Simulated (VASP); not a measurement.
# MnH4N2F2 (C2/m) in VASP: density of states with LDA

Aim: the density of states of MnH4N2F2 with LDA.

Everything below comes from runs of VASP 6.6.1. Logs are shortened: lines on timing, memory, paths and dates and some standing lists are left out, and cuts for length are marked.

### 1 The cell of the first run

Symmetry: C2/m, No. 12, monoclinic system. Conventional cell: a = 10.289 Å, b = 3.126 Å, c = 4.850 Å, α = 90.00°, β = 105.71°, γ = 90.00°. Mn (site symmetry 2/m) has 2 F at 1.93 Å and 4 N at 2.06 Å and 4 H at 2.58 Å within 2.6 Å. F (site symmetry m) has 3 H at 1.83 to 2.19 Å and 1 Mn at 1.93 Å within 2.4 Å. N (site symmetry m) has 2 H at 0.98 Å within 1.3 Å. Within 1.3 Å of H (site symmetry m) lie 1 N at 0.98 Å. H (site symmetry m) has 1 N at 0.98 Å within 1.3 Å.

### 2 Density of states, LDA

Contents of POSCAR:

```
MnH4N2F2
1.0
    0.0000000000      3.1259190700      0.0000000000
    5.1444326400     -1.5629595300      0.0000000000
    1.3135539300      0.0000000000     -4.6690676500
Mn F N H
1 2 2 4
Direct
    0.0000000000      0.0000000000      0.0000000000
    0.8812000000      0.7624000000      0.7537000000
    0.1188000000      0.2376000000      0.2463000000
    0.6067000000      0.2134000000      0.7706000000
    0.3933000000      0.7866000000      0.2294000000
    0.6100000000      0.2200000000      0.5660000000
    0.3900000000      0.7800000000      0.4340000000
    0.7010000000      0.4020000000      0.7762000000
    0.2990000000      0.5980000000      0.2238000000
```

Contents of INCAR.step1:

```
SYSTEM = MnH4N2F2
ALGO = Normal ; EDIFF = 1E-6
ENCUT = 520 ; GGA = CA
ISIF = 2 ; ISMEAR = -1
LASPH = .True. ; LCHARG = .True.
LMAXMIX = 4 ; LREAL = .False.
LWAVE = .False. ; NBANDS = 30
NELM = 60 ; PREC = Accurate
SIGMA = 0.1
```

Contents of KPOINTS.step1:

```
k-points
0
Gamma
  6 6 4
  0 0 0
```

Contents of INCAR.step2:

```
SYSTEM = MnH4N2F2
ALGO = Normal ; EDIFF = 1E-6
ENCUT = 520 ; GGA = CA
ICHARG = 11 ; ISIF = 2
ISMEAR = -5 ; LASPH = .True.
LCHARG = .False. ; LMAXMIX = 4
LORBIT = 11 ; LREAL = .False.
LWAVE = .False. ; NBANDS = 30
NEDOS = 1001 ; NELM = 60
PREC = Accurate ; SIGMA = 0.1
```

Contents of KPOINTS.step2:

```
k-points
0
Gamma
  9 9 6
  0 0 0
```

Potentials or basis: VASP PAW LDA potentials, release 64 (Mn_pv, F, N, H).

Command:

```sh
cat potpaw_LDA.64/Mn_pv/POTCAR potpaw_LDA.64/F/POTCAR potpaw_LDA.64/N/POTCAR potpaw_LDA.64/H/POTCAR > POTCAR
cp INCAR.step1 INCAR
cp KPOINTS.step1 KPOINTS
mpirun -np 1 vasp_std > vasp.out
cp INCAR.step2 INCAR
cp KPOINTS.step2 KPOINTS
mpirun -np 1 vasp_std > vasp.out
```

OUTCAR:

```text
SYSTEM = MnH4N2F2
   EDIFF = 1E-6
   ENCUT = 520
   GGA = CA
   ICHARG = 11
   ISIF = 2
   ISMEAR = -5
   LASPH = .True.
   LORBIT = 11
   LREAL = .False.
   NELM = 60
   PREC = Accurate

 ion  position               nearest neighbor table
   1  0.000  0.000  0.000-   2 1.93   3 1.93   4 2.06   5 2.06   4 2.06   5 2.06
   2  0.881  0.762  0.754-   1 1.93
   3  0.119  0.238  0.246-   1 1.93
   4  0.607  0.213  0.771-   8 0.98   6 0.98   1 2.06   1 2.06
   5  0.393  0.787  0.229-   9 0.98   7 0.98   1 2.06   1 2.06
   6  0.610  0.220  0.566-   4 0.98
   7  0.390  0.780  0.434-   5 0.98
   8  0.701  0.402  0.776-   4 0.98
   9  0.299  0.598  0.224-   5 0.98

  LATTYP: Found a base centered monoclinic cell.
 ALAT       =    10.2888652800
 B/A-ratio  =     0.3038157255
 C/A-ratio  =     0.4714145983
 COS(beta)  =    -0.2708179212

  Lattice vectors:

 A1 = (  -5.1444326400,  -1.5629595400,   0.0000000000)
 A2 = (  -5.1444326400,   1.5629595300,   0.0000000000)
 A3 = (   1.3135539300,   0.0000000000,  -4.6690676500)

Analysis of symmetry for initial positions (statically):
=====================================================================
 Subroutine PRICEL returns:
 Original cell was already a primitive cell.

 Routine SETGRP: Setting up the symmetry group for a
 base centered monoclinic supercell.

 Subroutine GETGRP returns: Found  4 space group operations
 (whereof  4 operations were pure point group operations)
 out of a pool of  4 trial point group operations.

The static configuration has the point symmetry C_2h.

Analysis of symmetry for dynamics (positions and initial velocities):
=====================================================================
 Subroutine PRICEL returns:
 Original cell was already a primitive cell.

 Routine SETGRP: Setting up the symmetry group for a
 base centered monoclinic supercell.

 Subroutine GETGRP returns: Found  4 space group operations
 (whereof  4 operations were pure point group operations)
 out of a pool of  4 trial point group operations.

The dynamic configuration has the point symmetry C_2h.

 Subroutine INISYM returns: Found  4 space group operations
 (whereof  4 operations are pure point group operations),
 and found     1 'primitive' translations

----------------------------------------------------------------------------------------

                                     Primitive cell

  volume of cell :      75.0837

  direct lattice vectors                    reciprocal lattice vectors
     0.000000000  3.125919070  0.000000000     0.097192447  0.319905915  0.027343258
     5.144432640 -1.562959530  0.000000000     0.194384895  0.000000000  0.054686516
     1.313553930  0.000000000 -4.669067650     0.000000000  0.000000000 -0.214175522

  length of vectors
     3.125919070  5.376618796  4.850321293     0.335460609  0.201930935  0.214175522

  position of ions in fractional coordinates (direct lattice)
     0.000000000  0.000000000  0.000000000
     0.881200000  0.762400000  0.753700000
     0.118800000  0.237600000  0.246300000
     0.606700000  0.213400000  0.770600000
     0.393300000  0.786600000  0.229400000
     0.610000000  0.220000000  0.566000000
     0.390000000  0.780000000  0.434000000
     0.701000000  0.402000000  0.776200000
     0.299000000  0.598000000  0.223800000

  ion indices of the primitive-cell ions
   primitive index   ion index
                 1           1
                 2           2
                 3           3
                 4           4
                 5           5
                 6           6
                 7           7
                 8           8
                 9           9

----------------------------------------------------------------------------------------

 KPOINTS: k-points

Automatic generation of k-mesh.
 Grid dimensions read from file:
 generate k-points for:    9    9    6

 Generating k-lattice:

  Cartesian coordinates                     Fractional coordinates (reciprocal lattice)
     0.010799161  0.035545102  0.003038140     0.111111111  0.000000000  0.000000000
     0.021598322  0.000000000  0.006076280     0.000000000  0.111111111 -0.000000000
     0.000000000  0.000000000 -0.035695920     0.000000000  0.000000000  0.166666667

  Length of vectors
     0.037273401  0.022436771  0.035695920

  Shift w.r.t. Gamma in fractional coordinates (k-lattice)
     0.000000000  0.000000000  0.000000000

 TETIRR: Found   1454 inequivalent tetrahedra from     2916

 Subroutine IBZKPT returns following result:
 ===========================================

 Found    140 irreducible k-points:

 Following reciprocal coordinates:
            Coordinates               Weight
  0.000000  0.000000  0.000000      1.000000
  0.111111 -0.000000  0.000000      4.000000
  0.222222 -0.000000 -0.000000      4.000000
  0.333333 -0.000000 -0.000000      4.000000
  0.444444 -0.000000 -0.000000      4.000000
  0.000000  0.111111 -0.000000      2.000000
[... 16 lines left out ...]
  0.333333  0.333333  0.000000      2.000000
  0.000000  0.444444 -0.000000      2.000000
 [... further k-points ...]
   k-points           NKPTS =    140   k-points in BZ     NKDIM =    140   number of bands    NBANDS=     30
   number of dos      NEDOS =   1001   number of ions     NIONS =      9
   total plane-waves  NPLWV =  34560
   dimension x,y,z NGX =    24 NGY =   40 NGZ =   36
   dimension x,y,z NGXF=    48 NGYF=   80 NGZF=   72
   ions per type =               1   2   2   4
   NGX,Y,Z   is equivalent  to a cutoff of  12.76, 12.37, 12.34 a.u.
   NGXF,Y,Z  is equivalent  to a cutoff of  25.53, 24.74, 24.68 a.u.
 SYSTEM =  MnH4N2F2
   PREC   = accura    normal or accurate (medium, high low for compatibility)
   ISTART =      0    job   : 0-new  1-cont  2-samecut
   ICHARG =     11    charge: 1-file 2-atom 10-const
   ISPIN  =      1    spin polarized calculation?
   LNONCOLLINEAR =      F non collinear calculations
   LSORBIT =      F    spin-orbit coupling
   LASPH  =      T    aspherical Exc in radial PAW
   ENCUT  =  520.0 eV  38.22 Ry    6.18 a.u.   5.81 10.00  9.02*2*pi/ulx,y,z
   NELM   =     60;   NELMIN=  2; NELMDL=  0     # of ELM steps
   EDIFF  = 0.1E-05   stopping-criterion for ELM
   LREAL  =      F    real-space projection
   EDIFFG = 0.1E-04   stopping-criterion for IOM
   NSW    =      0    number of steps for IOM
   IBRION =     -1    ionic relax: 0-MD 1-quasi-New 2-CG
   NFREE  =      0    steps in history (QN), initial steepest desc. (CG)
   ISIF   =      2    stress and relaxation
   ISYM   =      2    0-nonsym 1-usesym 2-fastsym
   POTIM  = 0.5000    time-step for ionic-motion
   TEBEG  =    0.0;   TEEND  =   0.0 temperature during run
   PSTRESS=    0.0 pullay stress
   NELECT =      41.0000    total number of electrons
   NUPDOWN=      -1.0000    fix difference up-down
   EMIN   =  10.00;   EMAX   =-10.00  energy-range for DOS
   EFERMI =   0.00;   METHOD = LEGACY
   ISMEAR =    -5;   SIGMA  =   0.10  broadening in eV -4-tet -1-fermi 0-gaus
   EFERMI_NEDOS =   21; number of points for ismear=-14 and -15
   IALGO  =     38    algorithm
   IMIX   =      4    mixing-type and parameters
     AMIX     =   0.40;   BMIX     =  1.00
     AMIX_MAG =   1.60;   BMIX_MAG =  1.00
  volume/ion in A,a.u.               =       8.34        56.30
  Fermi-wavevector in a.u.,A,eV,Ry     =   1.338097  2.528637 24.361287  1.790504
  Thomas-Fermi vector in A             =   2.466594
   LORBIT       =     11    0 simple, 1 ext, 2 COOP (PROOUT), +10 PAW based schemes
   GGA     = CA    functional components
   LHFCALC =     F    Hartree Fock is set to
   AEXX    =    0.0000 exact exchange contribution
   IVDW    =     0    specifies the selected vdW correction
   LEPSILON=     F    determine dielectric tensor
   LRPA    =     F    only Hartree local field effects (RPA)
 non-spin polarized calculation
 Fermi weights with tetrahedron method with Bloechl corrections
  energy-cutoff  :      520.00
  volume of cell :       75.08
 maximum number of plane-waves:      2042

 number of electron      41.0000001 magnetization

 Free energy of the ion-electron system (eV)
  ---------------------------------------------------
  ext. energy  EPLUGINS =         0.00000000
  ---------------------------------------------------
  free energy    TOTEN  =       -53.19702960 eV

  energy without entropy =      -53.19702960  energy(sigma->0) =      -53.19702960

 E-fermi :   0.4429     XC(G=0): -10.1975

 val. band max:        0.4559137301   @ k =   0.1111   0.4444   0.1667
 cond. band min:       0.4320848856   @ k =   0.0000   0.0000   0.3333
 fundamental gap:     -0.0238288445
 Fermi energy:         0.4429013632

 k-point     1 :       0.0000    0.0000    0.0000
  band No.  band energies     occupation
      1     -47.7887      2.00000
      2     -47.7358      2.00000
      3     -47.6796      2.00000
      4     -21.4002      2.00000
      5     -21.0888      2.00000
      6     -15.3089      2.00000
[... 22 lines left out ...]
     29      12.0782      0.00000
     30      13.2346      0.00000

 k-point     2 :       0.1111   -0.0000    0.0000
  band No.  band energies     occupation
      1     -47.7884      2.00000
      2     -47.7406      2.00000
      3     -47.6790      2.00000
      4     -21.3811      2.00000
      5     -21.0806      2.00000
      6     -15.2643      2.00000
[... 718 lines left out ...]
 k-point    24 :       0.0000    0.4444   -0.0000
  band No.  band energies     occupation
      1     -47.7887      2.00000
      2     -47.7358      2.00000
      3     -47.6796      2.00000
      4     -21.3265      2.00000
      5     -21.1513      2.00000
      6     -15.2479      2.00000
[... 22 lines left out ...]
     29      11.4102      0.00000
     30      12.4478      0.00000

 [... further k-points ...]
[... 5 lines left out ...]
  --------------------------------------------------------------------------------------
  -------------------------------------------------------------------------------------
  Total       -0.5785914     -9.7771883     -0.8494117     -0.0000000      0.0000000      0.3311708
  in kB      -12.3463104   -208.6311635    -18.1252266     -0.0000000      0.0000000      7.0667105
  external PRESSURE =     -79.7009002 kB  Pullay stress =       0.0000000 kB

 VOLUME and BASIS-vectors are now :
 -----------------------------------------------------------------------------
  energy-cutoff  :      520.00
  volume of cell :       75.08
      direct lattice vectors                 reciprocal lattice vectors
     0.000000000  3.125919070  0.000000000     0.097192447  0.319905915  0.027343258
     5.144432640 -1.562959530  0.000000000     0.194384895  0.000000000  0.054686516
     1.313553930  0.000000000 -4.669067650     0.000000000  0.000000000 -0.214175522

 POSITION                                       TOTAL-FORCE (eV/Angst)
 -----------------------------------------------------------------------------------
      0.00000      0.00000      0.00000         0.000000      0.000000     -0.000000
      4.91214      1.56296     -3.51908         1.642319      0.000000     -1.260117
      1.54585      0.00000     -1.14999        -1.642319     -0.000000      1.260117
      2.11005      1.56296     -3.59798        -2.588020     -0.000000     -2.866624
      4.34794      0.00000     -1.07108         2.588020      0.000000      2.866624
      1.87525      1.56296     -2.64269        -1.200336     -0.000000      2.365103
      4.58274      0.00000     -2.02638         1.200336      0.000000     -2.365103
      3.08764      1.56296     -3.62413         3.052302      0.000000     -0.635409
      3.37034      0.00000     -1.04494        -3.052302     -0.000000      0.635409
 -----------------------------------------------------------------------------------
    total drift:                               -0.000000     -0.000000      0.000000

  FREE ENERGIE OF THE ION-ELECTRON SYSTEM (eV)
  ---------------------------------------------------
  free  energy   TOTEN  =       -53.1970296041 eV

  energy  without entropy=      -53.1970296041  energy(sigma->0) =      -53.19702960

 total charge

# of ion       s       p       d       tot
------------------------------------------
    1        0.317   6.359   4.866  11.541
    2        1.731   4.270   0.000   6.001
    3        1.731   4.270   0.000   6.001
    4        1.228   2.650   0.000   3.878
    5        1.228   2.650   0.000   3.878
    6        0.651   0.107   0.000   0.757
    7        0.651   0.107   0.000   0.757
    8        0.657   0.114   0.000   0.771
    9        0.657   0.114   0.000   0.771
--------------------------------------------------
tot          8.850  20.640   4.866  34.355
```

Run time: 4 min. Hardware: 1 thread of Oxide Virtual Turin-like, shared host; peak memory 0.34 GiB.

What came out:

```yaml
Valence_electrons_inside_the_program's_atomic_spheres: Mn 11.54; F 6.00; N 3.88; H 0.76, 0.77
```

Levels at points of the mesh, in eV from the Fermi level:
```csv
k point,band 16,band 17,band 18,band 19,band 20,band 21,band 22,band 23,band 24,band 25
"(0.00, 0.00, 0.00)",-2.93,-2.89,-1.69,-0.56,-0.44,-0.04,0.05,2.37,3.16,5.49
"(0.00, 0.00, 0.50)",-3.02,-2.73,-2.05,-0.62,-0.53,-0.01,0.06,2.20,3.22,7.23
```

Caveat: an odd number of electrons without spin polarisation forces a metal; a magnetic or distorted state may lie lower; the run has no spin polarisation; tetrahedron occupations give inexact forces and stress in metals. Spin polarisation is off, so any magnetic state and its effect on volume and gap are missing.
